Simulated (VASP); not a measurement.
# CdGeAs2: single point with PBEsol

CdGeAs2:

```
CELL_PARAMETERS angstrom
-2.97118 2.97118 5.65694
2.97118 -2.97118 5.65694
2.97118 2.97118 -5.65694
ATOMIC_POSITIONS crystal
Cd 0.25000 0.75000 0.50000
Cd 0.50000 0.50000 0.00000
Ge 0.00000 0.00000 0.00000
Ge 0.75000 0.25000 0.50000
As 0.87500 0.34975 0.97475
As 0.65025 0.62500 0.52525
As 0.37500 0.90025 0.02525
As 0.09975 0.12500 0.47475
```

| Property | Result |
| --- | --- |
| Program | VASP 6.6.1 |
| Task | single point |
| Functional | PBEsol |
| Potentials or basis | VASP PAW PBE potentials, release 64 (Cd, Ge_d, As) |
| Cutoff | 520 eV |
| k mesh | 6 × 6 × 6 |
| Occupations | fermi-dirac, width 0.02 eV |
| Spin | no spin polarisation |

```json
{
 "Pressure": "0.2 GPa",
 "Largest force": "0.011 eV/Å",
 "Band gap on the k mesh": "0.20 eV (least direct gap 0.21 eV)"
}
```

Forces on the atoms (eV/Å):
```
Cd   0.000  0.000  0.000
Cd   0.000  0.000  0.000
Ge   0.000  0.000  0.000
Ge   0.000  0.000  0.000
As  -0.011  0.000  0.000
As   0.000  0.011  0.000
As   0.011  0.000  0.000
As   0.000 -0.011  0.000
```

Levels at points of the mesh, in eV from the valence-band top:
| k point | band 34 | band 35 | band 36 | band 37 | band 38 | band 39 |
| --- | --- | --- | --- | --- | --- | --- |
| (0.00, 0.00, 0.00) | -0.11 | -0.01 | -0.01 | 0.20 | 1.34 | 1.78 |
| (0.50, 0.00, 0.00) | -1.46 | -1.20 | -0.60 | 1.89 | 2.11 | 2.70 |
| (0.50, 0.50, 0.00) | -1.00 | -0.48 | -0.48 | 0.73 | 0.73 | 2.56 |
| (0.50, 0.50, 0.50) | -1.76 | -0.93 | -0.93 | 1.41 | 1.41 | 1.63 |

Wall time 7.8 min on 1 thread of Intel(R) Xeon(R) Platinum 8488C (Sapphire Rapids) (shared host), peak memory 0.55 GiB.

Caveat: semilocal functionals underestimate gaps, and a narrow one can read as zero; the PAW data sets were made with another functional, which shifts forces and pressure a little.
